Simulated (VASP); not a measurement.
# WCl2 (R-3m) in VASP: notebook

WCl2 is run at these levels: LDA; tasks: relaxation of cell and atoms.

Program: VASP 6.6.1. These are calculated values, not measurements. Logs are shortened: lines on timing, memory, paths and dates and some standing lists are left out, and cuts for length are marked.

## 1. The cell of the first run

The structure is trigonal, space group R-3m (No. 166). The conventional cell has a = 3.666 Å, b = 3.666 Å, c = 18.032 Å, α = 90.00°, β = 90.00°, γ = 120.00°. W (site symmetry -3m) has 6 Cl at 2.60 Å within 3.4 Å. Cl (site symmetry 3m) has 3 W at 2.60 Å within 3.4 Å.

## 2. Relaxation of cell and atoms, LDA

INCAR

```
ALGO = Normal
EDIFF = 1E-7
EDIFFG = -0.01
ENCUT = 600
GGA = CA
IBRION = 2
ISIF = 3
ISMEAR = -1
LASPH = True
LCHARG = False
LREAL = False
LWAVE = False
NELM = 60
NSW = 60
PREC = Accurate
SIGMA = 0.1
```

KPOINTS

```
k-points
0
Gamma
  6 6 6
```

POSCAR

```
WCl2
1.0
    1.8331950000      3.1751820000      0.0000000000
   -1.8331950000      3.1751820000      0.0000000000
   -1.8331950000      1.0583910000      6.0106440000
W Cl
1 2
Direct
    0.0000000000      0.0000000000      0.0000000000
    0.2500000000      0.5000000000      0.7500000000
    0.7500000000      0.5000000000      0.2500000000
```

Potentials or basis: VASP PAW LDA potentials, release 64 (W_sv, Cl).

Launch:

```console
$ cat potpaw_LDA.64/W_sv/POTCAR potpaw_LDA.64/Cl/POTCAR > POTCAR
$ mpirun -np 1 vasp_std > vasp.out
```

OUTCAR:

```text
EDIFF = 1E-7
   EDIFFG = -0.01
   ENCUT = 600
   GGA = CA
   IBRION = 2
   ISIF = 3
   ISMEAR = -1
   LASPH = True
   LREAL = False
   NELM = 60
   NSW = 60
   PREC = Accurate

 ion  position               nearest neighbor table
   1  0.000  0.000  0.000-   2 2.60   3 2.60   2 2.60   3 2.60   3 2.60   2 2.60
   2  0.250  0.500  0.750-   1 2.60   1 2.60   1 2.60
   3  0.750  0.500  0.250-   1 2.60   1 2.60   1 2.60

  LATTYP: Found a trigonal (rhomboedric) cell.
 ALAT       =     6.3724906208
 COS(alpha) =     0.8344882183

  Lattice vectors:

 A1 = (   1.8331950000,   1.0583910000,   6.0106440000)
 A2 = (  -1.8331950000,   1.0583910000,   6.0106440000)
 A3 = (   0.0000000000,  -2.1167910000,   6.0106440000)

Analysis of symmetry for initial positions (statically):
=====================================================================
 Subroutine PRICEL returns:
 Original cell was already a primitive cell.

 Routine SETGRP: Setting up the symmetry group for a
 trigonal (rhombohedral) supercell.

 Subroutine GETGRP returns: Found 12 space group operations
 (whereof 12 operations were pure point group operations)
 out of a pool of 12 trial point group operations.

The static configuration has the point symmetry D_3d.

Analysis of symmetry for dynamics (positions and initial velocities):
=====================================================================
 Subroutine PRICEL returns:
 Original cell was already a primitive cell.

 Routine SETGRP: Setting up the symmetry group for a
 trigonal (rhombohedral) supercell.

 Subroutine GETGRP returns: Found 12 space group operations
 (whereof 12 operations were pure point group operations)
 out of a pool of 12 trial point group operations.

The dynamic configuration has the point symmetry D_3d.

 Subroutine INISYM returns: Found 12 space group operations
 (whereof 12 operations are pure point group operations),
 and found     1 'primitive' translations

----------------------------------------------------------------------------------------

                                     Primitive cell

  volume of cell :      69.9726

  direct lattice vectors                    reciprocal lattice vectors
     1.833195000  3.175182000  0.000000000     0.272747853  0.157471288  0.055457253
    -1.833195000  3.175182000  0.000000000    -0.272747853  0.157471288 -0.110914270
    -1.833195000  1.058391000  6.010644000     0.000000000  0.000000000  0.166371524

  length of vectors
     3.666385774  3.666385774  6.372490621     0.319787593  0.333902041  0.166371524

[... 80 lines left out ...]
   ENCUT  =  600.0 eV  44.10 Ry    6.64 a.u.   7.32  7.32 12.73*2*pi/ulx,y,z
   NELM   =     60;   NELMIN=  2; NELMDL= -5     # of ELM steps
   EDIFF  = 0.1E-06   stopping-criterion for ELM
   LREAL  =      F    real-space projection
   EDIFFG = -.1E-01   stopping-criterion for IOM
   NSW    =     60    number of steps for IOM
   IBRION =      2    ionic relax: 0-MD 1-quasi-New 2-CG
   NFREE  =      1    steps in history (QN), initial steepest desc. (CG)
   ISIF   =      3    stress and relaxation
   ISYM   =      2    0-nonsym 1-usesym 2-fastsym
   POTIM  = 0.5000    time-step for ionic-motion
   TEBEG  =    0.0;   TEEND  =   0.0 temperature during run
   PSTRESS=    0.0 pullay stress
   NELECT =      28.0000    total number of electrons
   NUPDOWN=      -1.0000    fix difference up-down
   EMIN   =  10.00;   EMAX   =-10.00  energy-range for DOS
   EFERMI =   0.00;   METHOD = LEGACY
   ISMEAR =    -1;   SIGMA  =   0.10  broadening in eV -4-tet -1-fermi 0-gaus
   EFERMI_NEDOS =   21; number of points for ismear=-14 and -15
   IALGO  =     38    algorithm
   IMIX   =      4    mixing-type and parameters
     AMIX     =   0.40;   BMIX     =  1.00
     AMIX_MAG =   1.60;   BMIX_MAG =  1.00
  volume/ion in A,a.u.               =      23.32       157.40
  Fermi-wavevector in a.u.,A,eV,Ry     =   1.206382  2.279731 19.801332  1.455357
  Thomas-Fermi vector in A             =   2.342051
   LORBIT       =      0    0 simple, 1 ext, 2 COOP (PROOUT), +10 PAW based schemes
   GGA     = CA    functional components
   LHFCALC =     F    Hartree Fock is set to
   AEXX    =    0.0000 exact exchange contribution
   IVDW    =     0    specifies the selected vdW correction
   LEPSILON=     F    determine dielectric tensor
   LRPA    =     F    only Hartree local field effects (RPA)
 conjugate gradient relaxation of ions
 non-spin polarized calculation
  energy-cutoff  :      600.00
  volume of cell :       69.97
 maximum number of plane-waves:      2383
 NGX is ok and might be reduce to    30

--------------------------------------- Ionic step        1  -------------------------------------------

 number of electron      28.0000002 magnetization

 Free energy of the ion-electron system (eV)
  ---------------------------------------------------
  ext. energy  EPLUGINS =         0.00000000
  ---------------------------------------------------
  free energy    TOTEN  =       -17.88026417 eV

  energy without entropy =      -17.78278402  energy(sigma->0) =      -17.83152410

 E-fermi :   5.2741     XC(G=0):  -9.9152

 val. band max:        5.2174484709   @ k =   0.5000   0.1667  -0.0000
 cond. band min:       5.3472307048   @ k =   0.0000   0.3333   0.0000
 fundamental gap:      0.1297822340
 Fermi energy:         5.2741457783

 k-point     1 :       0.0000    0.0000    0.0000
  band No.  band energies     occupation
      1     -69.2182      2.00000
      2     -33.6417      2.00000
      3     -33.6417      2.00000
      4     -33.6158      2.00000
      5     -12.7778      2.00000
      6     -11.9808      2.00000
[... 599 lines left out ...]
  FREE ENERGIE OF THE ION-ELECTRON SYSTEM (eV)
  ---------------------------------------------------
  free  energy   TOTEN  =       -18.8326206258 eV

  energy  without entropy=      -18.7696817244  energy(sigma->0) =      -18.80115118

[... ionic steps 4 to 18 ...]

--------------------------------------- Ionic step       19  -------------------------------------------

 number of electron      27.9999997 magnetization

------------------------ aborting loop because EDIFF is reached ----------------------------------------
[... 69 lines left out ...]
--------------------------------------- Ionic step       21  -------------------------------------------

 number of electron      27.9999997 magnetization

 Free energy of the ion-electron system (eV)
  ---------------------------------------------------
  ext. energy  EPLUGINS =         0.00000000
  ---------------------------------------------------
  free energy    TOTEN  =       -19.54715789 eV

  energy without entropy =      -19.49831029  energy(sigma->0) =      -19.52273409

 E-fermi :   8.5370     XC(G=0): -11.3806

 val. band max:        8.4403374244   @ k =   0.3333   0.0000   0.0000
 cond. band min:       8.5405243054   @ k =   0.3333   0.0000   0.3333
 fundamental gap:      0.1001868811
 Fermi energy:         8.5370209694

 k-point     1 :       0.0000    0.0000    0.0000
  band No.  band energies     occupation
      1     -66.1248      2.00000
      2     -30.9567      2.00000
      3     -30.2708      2.00000
      4     -30.2708      2.00000
      5     -11.0113      2.00000
      6     -10.0338      2.00000
[... 525 lines left out ...]
  FREE ENERGIE OF THE ION-ELECTRON SYSTEM (eV)
  ---------------------------------------------------
  free  energy   TOTEN  =       -19.5471578858 eV

  energy  without entropy=      -19.4983102876  energy(sigma->0) =      -19.52273409

 reached required accuracy - stopping structural energy minimisation
```

CONTCAR:

```text
WCl2
   1.00000000000000
     1.5257901339092299    2.6427434706332873   -0.0000000932285057
    -1.5257901339092299    2.6427434706332873   -0.0000000932285057
    -1.5257901339092299    0.8809117713102541    6.4936544089226649
  W               Cl
     1     2
Direct
     0.0000000000000000    0.0000000000000000    1.0000000000000000
     0.2452321503635601    0.5095356978889439    0.7356964524746162
     0.7547678496364401    0.4904643021110561    0.2643035475253840

  0.00000000E+00  0.00000000E+00  0.00000000E+00
  0.00000000E+00  0.00000000E+00  0.00000000E+00
  0.00000000E+00  0.00000000E+00  0.00000000E+00
```

It took 9 min on 1 thread of Intel Xeon 8481C, shared host; peak memory 0.22 GiB.

Results:

- Free energy: -19.5472 eV
- Relaxed volume: 17.46 Å³/atom
- Relaxed cell: a = 3.052 Å, b = 3.052 Å, c = 6.728 Å, α = 76.89°, β = 90.00°, γ = 60.00°
- Space group after relaxing (to 0.1 Å): R-3m (No. 166)
- Energy gained by relaxing: 555.6 meV/atom
- Ionic steps: 21
- Pressure after relaxing: 0.0 GPa
- Largest force after relaxing: 0.006 eV/Å
- Band gap on the k mesh: zero (bands 14 and 15 overlap by 2.18 eV)

Forces on the atoms (eV/Å):
```
W    0.000  0.000  0.000
Cl   0.000  0.000 -0.006
Cl   0.000  0.000  0.006
```

Step by step:
```tsv
step	energy change (eV)	largest force (eV/Å)	pressure (GPa)	volume (Å³)
1	0.0000	1.2876	-16.28	69.97
2	-0.1530	4.9259	33.52	48.51
3	-0.9524	1.1687	-0.05	57.10
4	-0.9532	1.2427	0.53	56.86
5	-1.3103	1.0887	1.03	54.64
6	-1.0836	0.5780	15.33	47.02
7	-1.5931	0.6740	1.44	52.44
8	-1.6000	0.0123	5.97	49.69
9	-1.6539	0.3490	3.13	51.08
10	-1.6540	0.3098	3.41	50.92
11	-1.6111	0.6692	-6.29	54.13
12	-1.6663	0.0328	-0.02	51.92
13	-1.6663	0.0262	0.03	51.90
14	-1.6663	0.0199	0.09	51.88
15	-1.6664	0.0194	0.10	51.91
16	-1.6666	0.0191	0.10	52.01
17	-1.6668	0.0189	0.11	52.22
18	-1.6668	0.0167	0.02	52.30
19	-1.6669	0.0134	-0.16	52.44
20	-1.6669	0.0148	-0.10	52.39
21	-1.6669	0.0060	0.03	52.37
```

Final structure:
```xyz
3
Lattice="1.5258 2.6427 0.0000 -1.5258 2.6427 0.0000 -1.5258 0.8809 6.4937" Properties=species:S:1:pos:R:3 pbc="T T T"
W    -1.5258    0.8809    6.4937
Cl   -1.5258    2.6427    4.7774
Cl    0.0000    3.5237    1.7163
```

Caveat: the volume moved by over 15 % at a fixed basis, so the end points are rough; spin-orbit coupling is left out, which moves the levels of the heavy elements.

(Part 1 of 2 ends here.)

The gap in the log of VASP goes by the Fermi energy; the results here count the filled bands.